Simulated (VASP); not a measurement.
Input of a VASP 6.6.1 run:

File INCAR:

```
PREC = Accurate
ENCUT = 500
EDIFF = 1E-6
ISMEAR = 0
SIGMA = 0.1
LREAL = False
LASPH = True
NELM = 120
ALGO = Normal
ISIF = 2
LWAVE = False
LCHARG = True
GGA = PS
LELF = True
LVHAR = True
NBANDS = 20
GGA_COMPAT = False
```

File KPOINTS:

```
Automatic mesh
0
Gamma
  30 30 14
```

POSCAR

```
V
1.0
    2.5737390466      0.0000000000      0.0000000000
   -1.2868695233      2.2289233971      0.0000000000
    0.0000000000      0.0000000000      4.6419485539
V
2
Direct
    0.3333333333      0.6666666667      0.2500000000
    0.6666666667      0.3333333333      0.7500000000
```

Potentials or basis: VASP PAW PBE potentials, release 64 (V_sv).

Launch:

```sh
$ cat potpaw_PBE.64/V_sv/POTCAR > POTCAR
$ mpirun -np 1 vasp_std > vasp.out
```

**Question.** Predict the pressure.

**Answer.** 0.0 GPa.

**Question.** What does it give for the band gap on the k mesh?

**Answer.** Zero (bands 13 and 14 overlap by 2.32 eV).

Stress tensor (GPa, compression positive):
```
-0.01  0.00  0.00
 0.00 -0.01  0.00
 0.00  0.00  0.07
```

Caveat: the PAW data sets were made with another functional, which shifts forces and pressure a little.

Run time: the PBEsol single point behind this (2 atoms in its input) took 3 min of wall time on one MPI rank of Intel Xeon 8259CL. The host was shared with other jobs.
